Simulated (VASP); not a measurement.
# InAs in VASP: a series of runs

InAs is run at these levels: PBE; tasks: single point.

Everything below comes from runs of VASP 6.6.1. Logs are shortened: lines on timing, memory, paths and dates and some standing lists are left out, and cuts for length are marked.

## Step 1: The cell of the first run

It takes space group Fm-3m (No. 225, cubic). The conventional cell has a = 5.755 Å, b = 5.755 Å, c = 5.755 Å, α = 90.00°, β = 90.00°, γ = 90.00°. Within 3.8 Å of In (site symmetry m-3m) lie 6 As at 2.88 Å. As (site symmetry m-3m) has 6 In at 2.88 Å within 3.8 Å.

## Step 2: Single point, PBE

INCAR

```
SYSTEM = InAs
ALGO = Normal
EDIFF = 1E-6
ENCUT = 500
GGA = PE
GGA_COMPAT = .False.
ISIF = 2
ISMEAR = -1
LASPH = .True.
LCHARG = .True.
LELF = .True.
LREAL = .False.
LVHAR = .True.
LWAVE = .False.
NBANDS = 16
NELM = 120
PREC = Accurate
SIGMA = 0.02
```

KPOINTS

```
k-points
0
Gamma
  10 10 10
  0 0 0
```

POSCAR

```
InAs
1.0
    0.0000000000      2.8773040000      2.8773040000
    2.8773040000      0.0000000000      2.8773040000
    2.8773040000      2.8773040000      0.0000000000
In As
1 1
Direct
    0.5000000000      0.5000000000      0.5000000000
    0.0000000000      0.0000000000      0.0000000000
```

Potentials or basis: VASP PAW PBE potentials, release 64 (In_d, As).

Run with:

```console
> cat potpaw_PBE.64/In_d/POTCAR potpaw_PBE.64/As/POTCAR > POTCAR
> mpirun -np 1 vasp_std > vasp.out
```

OUTCAR:

```text
SYSTEM = InAs
   EDIFF = 1E-6
   ENCUT = 500
   GGA = PE
   ISIF = 2
   ISMEAR = -1
   LASPH = .True.
   LREAL = .False.
   NELM = 120
   PREC = Accurate

 ion  position               nearest neighbor table
   1  0.500  0.500  0.500-   2 2.88   2 2.88   2 2.88   2 2.88   2 2.88   2 2.88
   2  0.000  0.000  0.000-   1 2.88   1 2.88   1 2.88   1 2.88   1 2.88   1 2.88

  LATTYP: Found a face centered cubic cell.
 ALAT       =     5.7546080000

  Lattice vectors:

 A1 = (   0.0000000000,   2.8773040000,   2.8773040000)
 A2 = (   2.8773040000,   0.0000000000,   2.8773040000)
 A3 = (   2.8773040000,   2.8773040000,   0.0000000000)

Analysis of symmetry for initial positions (statically):
=====================================================================
 Subroutine PRICEL returns:
 Original cell was already a primitive cell.

 Routine SETGRP: Setting up the symmetry group for a
 face centered cubic supercell.

 Subroutine GETGRP returns: Found 48 space group operations
 (whereof 48 operations were pure point group operations)
 out of a pool of 48 trial point group operations.

The static configuration has the point symmetry O_h .

Analysis of symmetry for dynamics (positions and initial velocities):
=====================================================================
 Subroutine PRICEL returns:
 Original cell was already a primitive cell.

 Routine SETGRP: Setting up the symmetry group for a
 face centered cubic supercell.

 Subroutine GETGRP returns: Found 48 space group operations
 (whereof 48 operations were pure point group operations)
 out of a pool of 48 trial point group operations.

The dynamic configuration has the point symmetry O_h .

 Subroutine INISYM returns: Found 48 space group operations
 (whereof 48 operations are pure point group operations),
 and found     1 'primitive' translations

----------------------------------------------------------------------------------------

                                     Primitive cell

  volume of cell :      47.6417

  direct lattice vectors                    reciprocal lattice vectors
     0.000000000  2.877304000  2.877304000    -0.173773783  0.173773783  0.173773783
     2.877304000  0.000000000  2.877304000     0.173773783 -0.173773783  0.173773783
     2.877304000  2.877304000  0.000000000     0.173773783  0.173773783 -0.173773783

  length of vectors
     4.069122340  4.069122340  4.069122340     0.300985021  0.300985021  0.300985021

  position of ions in fractional coordinates (direct lattice)
     0.500000000  0.500000000  0.500000000
     0.000000000  0.000000000  0.000000000

  ion indices of the primitive-cell ions
   primitive index   ion index
                 1           1
                 2           2

----------------------------------------------------------------------------------------

 KPOINTS: k-points

Automatic generation of k-mesh.
 Grid dimensions read from file:
 generate k-points for:   10   10   10

 Generating k-lattice:

  Cartesian coordinates                     Fractional coordinates (reciprocal lattice)
    -0.017377378  0.017377378  0.017377378     0.100000000  0.000000000  0.000000000
     0.017377378 -0.017377378  0.017377378     0.000000000  0.100000000  0.000000000
     0.017377378  0.017377378 -0.017377378     0.000000000  0.000000000  0.100000000

  Length of vectors
     0.030098502  0.030098502  0.030098502

  Shift w.r.t. Gamma in fractional coordinates (k-lattice)
     0.000000000  0.000000000  0.000000000

 Subroutine IBZKPT returns following result:
 ===========================================

 Found     47 irreducible k-points:

 Following reciprocal coordinates:
            Coordinates               Weight
  0.000000  0.000000  0.000000      1.000000
  0.100000  0.000000  0.000000      8.000000
  0.200000  0.000000  0.000000      8.000000
  0.300000  0.000000  0.000000      8.000000
  0.400000  0.000000  0.000000      8.000000
  0.500000  0.000000  0.000000      4.000000
[... 16 lines left out ...]
  0.300000  0.300000  0.000000      6.000000
  0.400000  0.300000  0.000000     24.000000
 [... further k-points ...]
   k-points           NKPTS =     47   k-points in BZ     NKDIM =     47   number of bands    NBANDS=     16
   number of dos      NEDOS =    301   number of ions     NIONS =      2
   total plane-waves  NPLWV =  27000
   dimension x,y,z NGX =    30 NGY =   30 NGZ =   30
   dimension x,y,z NGXF=    60 NGYF=   60 NGZF=   60
   ions per type =               1   1
   NGX,Y,Z   is equivalent  to a cutoff of  12.26, 12.26, 12.26 a.u.
   NGXF,Y,Z  is equivalent  to a cutoff of  24.51, 24.51, 24.51 a.u.
 SYSTEM =  InAs
   PREC   = accura    normal or accurate (medium, high low for compatibility)
   ISTART =      0    job   : 0-new  1-cont  2-samecut
   ICHARG =      2    charge: 1-file 2-atom 10-const
   ISPIN  =      1    spin polarized calculation?
   LNONCOLLINEAR =      F non collinear calculations
   LSORBIT =      F    spin-orbit coupling
   LASPH  =      T    aspherical Exc in radial PAW
   ENCUT  =  500.0 eV  36.75 Ry    6.06 a.u.   7.42  7.42  7.42*2*pi/ulx,y,z
   NELM   =    120;   NELMIN=  2; NELMDL= -5     # of ELM steps
   EDIFF  = 0.1E-05   stopping-criterion for ELM
   LREAL  =      F    real-space projection
   EDIFFG = 0.1E-04   stopping-criterion for IOM
   NSW    =      0    number of steps for IOM
   IBRION =     -1    ionic relax: 0-MD 1-quasi-New 2-CG
   NFREE  =      0    steps in history (QN), initial steepest desc. (CG)
   ISIF   =      2    stress and relaxation
   ISYM   =      2    0-nonsym 1-usesym 2-fastsym
   POTIM  = 0.5000    time-step for ionic-motion
   TEBEG  =    0.0;   TEEND  =   0.0 temperature during run
   PSTRESS=    0.0 pullay stress
   NELECT =      18.0000    total number of electrons
   NUPDOWN=      -1.0000    fix difference up-down
   EMIN   =  10.00;   EMAX   =-10.00  energy-range for DOS
   EFERMI =   0.00;   METHOD = LEGACY
   ISMEAR =    -1;   SIGMA  =   0.02  broadening in eV -4-tet -1-fermi 0-gaus
   EFERMI_NEDOS =   21; number of points for ismear=-14 and -15
   IALGO  =     38    algorithm
   IMIX   =      4    mixing-type and parameters
     AMIX     =   0.40;   BMIX     =  1.00
     AMIX_MAG =   1.60;   BMIX_MAG =  1.00
  volume/ion in A,a.u.               =      23.82       160.75
  Fermi-wavevector in a.u.,A,eV,Ry     =   1.183505  2.236499 19.057448  1.400683
  Thomas-Fermi vector in A             =   2.319738
   LORBIT       =      0    0 simple, 1 ext, 2 COOP (PROOUT), +10 PAW based schemes
   GGA     = PE    functional components
   LHFCALC =     F    Hartree Fock is set to
   AEXX    =    0.0000 exact exchange contribution
   IVDW    =     0    specifies the selected vdW correction
   LEPSILON=     F    determine dielectric tensor
   LRPA    =     F    only Hartree local field effects (RPA)
 non-spin polarized calculation
  energy-cutoff  :      500.00
  volume of cell :       47.64
 maximum number of plane-waves:      1243
 NGX is ok and might be reduce to    30

 number of electron      18.0000002 magnetization

 Free energy of the ion-electron system (eV)
  ---------------------------------------------------
  ext. energy  EPLUGINS =         0.00000000
  ---------------------------------------------------
  free energy    TOTEN  =        -7.33968896 eV

  energy without entropy =       -7.33870927  energy(sigma->0) =       -7.33919911

 E-fermi :   5.8949     XC(G=0): -10.0972

 val. band max:        5.8693845461   @ k =  -0.3000   0.2000   0.0000
 cond. band min:       5.9090838039   @ k =   0.3000   0.0000   0.0000
 fundamental gap:      0.0396992578
 Fermi energy:         5.8948607662

 k-point     1 :       0.0000    0.0000    0.0000
  band No.  band energies     occupation
      1      -8.3996      2.00000
      2      -8.3996      2.00000
      3      -8.3792      2.00000
      4      -8.3792      2.00000
      5      -8.3792      2.00000
      6      -6.1740      2.00000
[... 8 lines left out ...]
     15      13.4123      0.00000
     16      13.4123      0.00000

 k-point     2 :       0.1000    0.0000    0.0000
  band No.  band energies     occupation
      1      -8.4034      2.00000
      2      -8.4034      2.00000
      3      -8.3793      2.00000
      4      -8.3749      2.00000
      5      -8.3749      2.00000
      6      -6.0663      2.00000
[... 8 lines left out ...]
     15      13.4989      0.00000
     16      13.4989      0.00000

 k-point     3 :       0.2000    0.0000    0.0000
  band No.  band energies     occupation
      1      -8.4153      2.00000
      2      -8.4153      2.00000
      3      -8.3801      2.00000
      4      -8.3616      2.00000
      5      -8.3616      2.00000
      6      -5.7533      2.00000
[... 8 lines left out ...]
     15      14.1651      0.00000
     16      14.1651      0.00000

 k-point     4 :       0.3000    0.0000    0.0000
  band No.  band energies     occupation
      1      -8.4309      2.00000
      2      -8.4309      2.00000
      3      -8.3819      2.00000
      4      -8.3443      2.00000
      5      -8.3443      2.00000
      6      -5.2778      2.00000
[... 8 lines left out ...]
     15      15.2400      0.00000
     16      15.2400      0.00000
[... 324 lines left out ...]
 k-point    22 :      -0.2000    0.2000    0.0000
  band No.  band energies     occupation
      1      -8.4459      2.00000
      2      -8.4340      2.00000
      3      -8.3749      2.00000
      4      -8.3503      2.00000
      5      -8.3450      2.00000
      6      -5.0845      2.00000
[... 8 lines left out ...]
     15      15.3613      0.00000
     16      17.6050      0.00000

 k-point    23 :       0.3000    0.3000    0.0000
  band No.  band energies     occupation
      1      -8.5486      2.00000
      2      -8.4031      2.00000
      3      -8.3781      2.00000
      4      -8.3298      2.00000
      5      -8.3298      2.00000
      6      -4.8598      2.00000
[... 8 lines left out ...]
     15      17.3203      0.00000
     16      18.3107      0.00000

 k-point    24 :       0.4000    0.3000    0.0000
  band No.  band energies     occupation
      1      -8.5820      2.00000
      2      -8.4038      2.00000
      3      -8.3807      2.00000
      4      -8.3219      2.00000
      5      -8.3176      2.00000
      6      -4.4114      2.00000
[... 8 lines left out ...]
     15      18.2729      0.00000
     16      18.8610      0.00000

 [... further k-points ...]

------------------------ aborting loop because EDIFF is reached ----------------------------------------

  FORCE on cell =-STRESS in cart. coord.  units (eV):
  Direction    XX          YY          ZZ          XY          YZ          ZX
  --------------------------------------------------------------------------------------
  -------------------------------------------------------------------------------------
  Total       -0.0484547     -0.0484547     -0.0484547     -0.0000000     -0.0000000     -0.0000000
  in kB       -1.6295172     -1.6295172     -1.6295172     -0.0000000     -0.0000000     -0.0000000
  external PRESSURE =      -1.6295172 kB  Pullay stress =       0.0000000 kB

 VOLUME and BASIS-vectors are now :
 -----------------------------------------------------------------------------
  energy-cutoff  :      500.00
  volume of cell :       47.64
      direct lattice vectors                 reciprocal lattice vectors
     0.000000000  2.877304000  2.877304000    -0.173773783  0.173773783  0.173773783
     2.877304000  0.000000000  2.877304000     0.173773783 -0.173773783  0.173773783
     2.877304000  2.877304000  0.000000000     0.173773783  0.173773783 -0.173773783

 POSITION                                       TOTAL-FORCE (eV/Angst)
 -----------------------------------------------------------------------------------
      2.87730      2.87730      2.87730         0.000000      0.000000      0.000000
      0.00000      0.00000      0.00000        -0.000000     -0.000000     -0.000000
 -----------------------------------------------------------------------------------
    total drift:                                0.000000      0.000000      0.000000

  FREE ENERGIE OF THE ION-ELECTRON SYSTEM (eV)
  ---------------------------------------------------
  free  energy   TOTEN  =        -7.3396889631 eV

  energy  without entropy=       -7.3387092657  energy(sigma->0) =       -7.33919911
```

It took 25 s on 1 thread of AMD EPYC 7R13 (Zen 3), shared host; peak memory 0.16 GiB.

What came out:

| Property | Result |
| --- | --- |
| Free energy | -7.3397 eV |
| Pressure | -0.2 GPa |
| Band gap on the k mesh | zero (bands 9 and 10 overlap by 2.56 eV) |

Caveat: spin-orbit coupling is left out, which moves the levels of the heavy elements.

## Step 3: Single point, PBE

INCAR

```
SYSTEM = InAs
  PREC = Accurate
  ENCUT = 500
  EDIFF = 1E-6
  ISMEAR = -1
  SIGMA = 0.02
  LREAL = .FALSE.
  LASPH = .TRUE.
  NELM = 120
  ALGO = Normal
  ISIF = 2
  LWAVE = .FALSE.
  LCHARG = .FALSE.
  GGA = PE
  NBANDS = 16
  GGA_COMPAT = .FALSE.
```

KPOINTS

```
Automatic mesh
0
G
  10 10 10
  0 0 0
```

Changes to POSCAR since step 2:

```diff
@@ -9,2 +9,2 @@
     0.5000000000      0.5000000000      0.5000000000
-    0.0000000000      0.0000000000      0.0000000000
+    0.0017377378      0.0017377378     -0.0017377378
```

Potentials or basis: VASP PAW PBE potentials, release 64 (In_d, As).

Run with:

```console
> cat potpaw_PBE.64/In_d/POTCAR potpaw_PBE.64/As/POTCAR > POTCAR
> mpirun -np 1 vasp_std > vasp.out
```

It took 49 s on 1 thread of AMD EPYC 7R13 (Zen 3), shared host; peak memory 0.19 GiB.

The run converged. Its results:

| Property | Result |
| --- | --- |
| Free energy | -7.3396 eV |
| Pressure | -0.2 GPa |
| Largest force | 0.020 eV/Å |
| Band gap on the k mesh | zero (bands 9 and 10 overlap by 2.56 eV) |

Forces in eV/Å, atoms in the order of the input:
```
In   0.000  0.000  0.020
As   0.000  0.000 -0.020
```

Levels at points of the mesh, in eV from the Fermi level:
```tsv
k point	band 5	band 6	band 7	band 8	band 9	band 10	band 11	band 12	band 13	band 14
(0.00, 0.00, 0.00)	-14.27	-12.07	-0.63	-0.17	-0.17	-0.17	7.20	7.20	7.20	7.52
(0.50, 0.00, 0.00)	-14.22	-10.41	-6.47	0.21	0.21	2.16	3.30	3.30	4.43	10.67
(0.50, 0.50, 0.00)	-14.20	-9.53	-4.67	-2.90	-2.20	-2.20	3.91	9.21	9.21	10.04
(0.00, 0.50, 0.50)	-14.20	-9.53	-4.66	-2.90	-2.20	-2.20	3.91	9.21	9.21	10.04
```

Caveat: spin-orbit coupling is left out, which moves the levels of the heavy elements.

## Step 4: Single point, PBE

INCAR

```
PREC = Accurate ; ENCUT = 500
EDIFF = 1E-6 ; ISMEAR = -1
SIGMA = 0.02 ; LREAL = F
LASPH = T ; NELM = 120
ALGO = Normal ; ISIF = 2
LWAVE = F ; LCHARG = F
GGA = PE ; NBANDS = 16
GGA_COMPAT = F
```

KPOINTS

```
regular mesh
0
Gamma
  10 10 10
```

Changes to POSCAR since step 3:

```diff
@@ -9,2 +9,2 @@
     0.5000000000      0.5000000000      0.5000000000
-    0.0017377378      0.0017377378     -0.0017377378
+   -0.0017377378     -0.0017377378      0.0017377378
```

Run with:

```console
> cat potpaw_PBE.64/In_d/POTCAR potpaw_PBE.64/As/POTCAR > POTCAR
> mpirun -np 1 vasp_std > vasp.out
```

Run time: 50 s. Hardware: 1 thread of AMD EPYC 7R13 (Zen 3), shared host; peak memory 0.19 GiB.

Results (log left out):

| Property | Result |
| --- | --- |
| Free energy | -7.3396 eV |
| Pressure | -0.2 GPa |
| Largest force | 0.020 eV/Å |
| Band gap on the k mesh | zero (bands 9 and 10 overlap by 2.56 eV) |

Forces in eV/Å, atoms in the order of the input:
```
In   0.000  0.000 -0.020
As   0.000  0.000  0.020
```

Levels at points of the mesh, in eV from the Fermi level:
| k point | band 5 | band 6 | band 7 | band 8 | band 9 | band 10 | band 11 | band 12 | band 13 | band 14 |
| --- | --- | --- | --- | --- | --- | --- | --- | --- | --- | --- |
| (0.00, 0.00, 0.00) | -14.27 | -12.07 | -0.63 | -0.17 | -0.17 | -0.17 | 7.20 | 7.20 | 7.20 | 7.52 |
| (0.50, 0.00, 0.00) | -14.22 | -10.41 | -6.47 | 0.21 | 0.21 | 2.16 | 3.30 | 3.30 | 4.43 | 10.67 |
| (0.50, 0.50, 0.00) | -14.20 | -9.53 | -4.67 | -2.90 | -2.20 | -2.20 | 3.91 | 9.21 | 9.21 | 10.04 |
| (0.00, 0.50, 0.50) | -14.20 | -9.53 | -4.66 | -2.90 | -2.20 | -2.20 | 3.91 | 9.21 | 9.21 | 10.04 |

Caveat: spin-orbit coupling is left out, which moves the levels of the heavy elements.

The gap in the log of VASP goes by the Fermi energy; the results here count the filled bands.